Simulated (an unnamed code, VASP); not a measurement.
Two plane-wave programs on HfTe2H

```xyz
4
Lattice="3.8655 0.0000 0.0000 -1.9328 3.3476 0.0000 0.0000 0.0000 20.7091" Properties=species:S:1:pos:R:3 pbc="T T T"
Hf    0.0000    0.0000    5.8546
Te    0.0000    2.2318    7.7091
Te    0.0000    2.2318    4.0000
H     0.0000    4.4635    9.9091
```

Alike in both runs: task single point; functional PBE; dispersion D3(BJ); k mesh 9 × 9 × 1; occupations gaussian, width 0.05 eV; collinear spin.

|  | VASP | unnamed code |
| --- | --- | --- |
| version | VASP 6.6.1 | unnamed code |
| potentials or method | VASP PAW PBE potentials, release 64 (Hf_pv, Te, H), cutoff 400 eV | scalar-relativistic, plane waves, PAW |
| valence electrons in the cell | 23 | 59 |

|  | VASP | unnamed code | unnamed code less VASP |
| --- | --- | --- | --- |
| gap on the k mesh at the Fermi level (eV) | 0.25 | 0.25 | -0.005 |
| least direct gap on the mesh (eV) | 0.67 | 0.67 | -0.003 |
| rms of the force components (eV/Å) | 0.049 | 0.051 | +0.0018 |
| net moment per atom (μB) | 0.25 | 0.25 | 0.000 |
| size of the moment on the site where the two differ most (μB) | 0.35 | 0.81 | +0.458 |

Site moments also hang on the region over which each program counts them. Atom by atom the forces differ by 0.008 eV/Å (rms over components). VASP's potentials hold 23 valence electrons a cell and the unnamed code's 59, so a difference there can come from the potentials and not from the codes. The unnamed code's warnings: stability check not made.

Neither program's run includes spin-orbit coupling.

Time and hardware:

- unnamed code: 35 s of wall time on 1 thread of an Arm Neoverse V1, started by `dft run input.yaml --threads 1 --pin off --max-ram 3072MiB --backend cpu --events-out ev --progress --plain --runs-dir out`.

Each run was timed once on a host shared with other jobs, which can slow it. A run may also have computed things that aren't shown. The unnamed code was a development build.
